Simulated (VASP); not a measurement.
Set up this calculation in VASP 6.6.1, as the native input.

* Task: single point
* Functional: PBEsol
* Potentials or basis: VASP PAW PBE potentials, release 64 (Li_sv, Nb_sv, O)
* Cutoff: 520 eV
* k mesh: 10 × 10 × 10
* Occupations: gaussian, width 0.05 eV
* Spin: no spin polarisation
* Dipole correction: no
* Further INCAR settings: ALGO = Normal; EDIFF = 1e-07; NBANDS = 34

The structure of Li4NbO4 lies in POSCAR:

```
Li4NbO4
1.0
   -3.8119495391      3.8119495391      1.6301049253
    3.8119495391     -3.8119495391      1.6301049253
    3.8119495391      3.8119495391     -1.6301049253
Li Nb O
4 1 4
Direct
    0.3341549847      0.2370116581      0.5711666428
    0.8426719780      0.3341549847      0.1768269627
    0.1573280220      0.6658450153      0.8231730373
    0.6658450153      0.8426719780      0.5085169933
    0.0000000000      0.0000000000      0.0000000000
    0.7589255465      0.0797104317      0.8386359782
    0.9202895683      0.7589255465      0.6792151148
    0.0797104317      0.2410744535      0.3207848852
    0.2410744535      0.9202895683      0.1613640218
```

This cell differs from its parent crystal: atom 1 (Li) moved by +0.608 Å along [1 0 0] and +0.000 Å along [0 1 0].

One way to write it, as run:

INCAR

```
ALGO = Normal ; EDIFF = 1E-7
ENCUT = 520 ; GGA = PS
ISIF = 2 ; ISMEAR = 0
LASPH = T ; LCHARG = F
LREAL = F ; LWAVE = F
NBANDS = 34 ; NELM = 100
PREC = Accurate ; SIGMA = 0.05
```

KPOINTS

```
k-points
0
Gamma
  10 10 10
```

Potentials or basis: VASP PAW PBE potentials, release 64 (Li_sv, Nb_sv, O).

Run with:

```bash
$ cat potpaw_PBE.64/Li_sv/POTCAR potpaw_PBE.64/Nb_sv/POTCAR potpaw_PBE.64/O/POTCAR > POTCAR
$ mpirun -np 1 vasp_std > vasp.out
```

It gave:

The largest force is 1.806 eV/Å and the band gap on the k mesh is zero (an odd number of electrons rules out a gap without spin polarisation).

Caveat: the cell differs from its parent crystal (atom 1 (Li) moved by +0.608 Å along [1 0 0] and +0.000 Å along [0 1 0]); the PAW data sets were made with another functional, which shifts forces and pressure a little; an odd number of electrons without spin polarisation forces a metal; a magnetic or distorted state may lie lower.

Wall time 34 min on 1 thread of Oxide Virtual Turin-like Processor (shared host), peak memory 0.77 GiB.
